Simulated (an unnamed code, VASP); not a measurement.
# MgCd2S3: VASP beside the unnamed code

INCAR

```
SYSTEM = MgCd2S3
PREC     = Accurate       ! precision mode
ENCUT    = 600            ! plane-wave cutoff, eV
EDIFF    = 1E-7           ! SCF threshold, eV
ISMEAR   = 0              ! smearing method
SIGMA    = 0.02           ! smearing width, eV
LREAL    = .False.        ! projectors in reciprocal space
LASPH    = .True.         ! aspherical terms in the spheres
NELM     = 100            ! most SCF steps
ALGO     = Normal         ! electronic algorithm
ISIF     = 3              ! what is computed and relaxed
LWAVE    = .False.        ! write WAVECAR
LCHARG   = .False.        ! write CHGCAR
GGA      = PE             ! functional
IBRION   = 2              ! ionic algorithm
NSW      = 100            ! ionic steps
EDIFFG   = -0.01          ! ionic threshold
```

KPOINTS

```
regular mesh
0
Gamma
  12 12 4
  0 0 0
```

The input POSCAR:

```
MgCd2S3
1.0
    3.8315933196      0.0000000000      0.0000000000
   -1.9157966598      3.3182571517      0.0000000000
    0.0000000000      0.0000000000      9.3966595155
Mg Cd S
1 2 3
Direct
    0.0000000000      0.0000000000      0.5000000000
    0.6666666667      0.3333333333      0.8283221205
    0.3333333333      0.6666666667      0.1716778795
    0.3333333333      0.6666666667      0.6555751617
    0.6666666667      0.3333333333      0.3444248383
    0.0000000000      0.0000000000      0.0000000000
```

Input for the unnamed code:

```yaml
crystal:
  lattice:
    - [3.8315933112, 0.0, 0.0]
    - [-1.9157966556, 3.3182571445, 0.0]
    - [0.0, 0.0, 9.3966594794]
  atoms:
    - { symbol: Mg, position: [0.0, 0.0, 0.5] }
    - { symbol: Cd, position: [0.6666666667, 0.3333333333, 0.8283221235] }
    - { symbol: Cd, position: [0.3333333333, 0.6666666667, 0.1716778765] }
    - { symbol: S, position: [0.3333333333, 0.6666666667, 0.6555751624] }
    - { symbol: S, position: [0.6666666667, 0.3333333333, 0.3444248376] }
    - { symbol: S, position: [0.0, 0.0, 0.0] }
basis:
  ecutwfc: 420
kpoints:
  mp_grid: { grid: [12, 12, 4] }
hamiltonian:
  xc: pbe
scf:
  occupations: { method: gaussian, width: 0.02 }
output:
  forces: true
  stress: true
  eigenvalues: true
relax:
  adjacent_minimum: "off"
  f_tol: 0.01
  max_steps: 80
  cell: { stress_tol: 0.05 }
```

Alike in both runs: task relaxation of cell and atoms; functional PBE; k mesh 12 × 12 × 4; occupations gaussian, width 0.02 eV; no spin polarisation.

|  | VASP | unnamed code |
| --- | --- | --- |
| version | VASP 6.6.1 | unnamed code |
| potentials or method | VASP PAW PBE potentials, release 64 (Mg, Cd, S) | scalar-relativistic, plane waves, PAW |
| plane-wave cutoff (eV) | 600 | 420 |
| valence electrons in the cell | 44 | 68 |

```csv
,VASP,unnamed code,unnamed code less VASP
"gap on the k mesh at the Fermi level, each at its own relaxed structure (eV)",0.90,0.92,+0.015
relaxed volume (Å³/atom),19.87,19.82,-0.048
relaxed length of the cell vector where the two differ most in proportion (Å),9.389,9.379,-0.0104
```

VASP's potentials hold 44 valence electrons a cell and the unnamed code's 68, so a difference there can come from the potentials and not from the codes.

Run times:

|  | VASP | unnamed code |
| --- | --- | --- |
| wall time | not given | 72 s |
| run on | 1 core | 1 thread |
| processor | Intel Xeon 6975P-C (Granite Rapids) | Arm Neoverse V2 |
| launch command | `mpirun -np 1 vasp_std > vasp.out` | `dft run input.yaml --threads 1 --pin off --max-ram 2560MiB --backend cpu --events-out ev --progress --plain --runs-dir out` |

Each time is that of a single run on a host shared with other jobs, which can slow it. The unnamed code's time covers its whole relaxation, of 4 steps. The unnamed code was a development build.
